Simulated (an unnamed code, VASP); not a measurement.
# Ir in VASP and in the unnamed code

```xyz
2
Lattice="0.0000 0.0000 2.4650 2.2896 -2.1760 1.2325 2.2896 2.1760 -1.2325" Properties=species:S:1:pos:R:3 pbc="T T T"
Ir    2.2896   -1.0880    1.7083
Ir    2.2896    1.0880    0.7568
```

Alike in both runs: task relaxation of cell and atoms; functional r2SCAN; k mesh 8 × 8 × 8; no spin polarisation.

|  | VASP | unnamed code |
| --- | --- | --- |
| version | VASP 6.6.1 | unnamed code |
| potentials or method | VASP PAW PBE potentials, release 64 (Ir), cutoff 600 eV | PAW plane waves |
| occupations | fermi-dirac, width 0.1 eV | fermi-dirac |
| valence electrons in the cell | 18 | 34 |

```tsv
	VASP	unnamed code	unnamed code less VASP
gap on the k mesh at the Fermi level, each at its own relaxed structure (eV)	none	none	-
relaxed volume (Å³/atom)	15.67	15.58	-0.093
relaxed cell length with the largest relative difference (Å)	2.638	2.632	-0.0053
```

VASP's potentials were made for PBE, not for r2SCAN. A gap of «none» marks a metal or a gap that the smearing closes. VASP's potentials hold 18 valence electrons a cell and the unnamed code's 34, so a difference there can come from the potentials and not from the codes.

The k mesh is coarse, so the values compare programs but aren't converged. Spin-orbit coupling is off throughout. Noted on VASP's run: the volume moved by over 15 %.

Cost of the runs:

- unnamed code: 33 s of wall time on 1 thread of an Intel Xeon Platinum 8375C (Ice Lake), started by `dft run input.yaml --threads 1 --pin off --max-ram 2560MiB --backend cpu --events-out ev --progress --plain --runs-dir out`.

Each run was timed once on a host shared with other jobs, which can slow it. The unnamed code's time covers its whole relaxation, of 7 steps. The unnamed code was a development build.
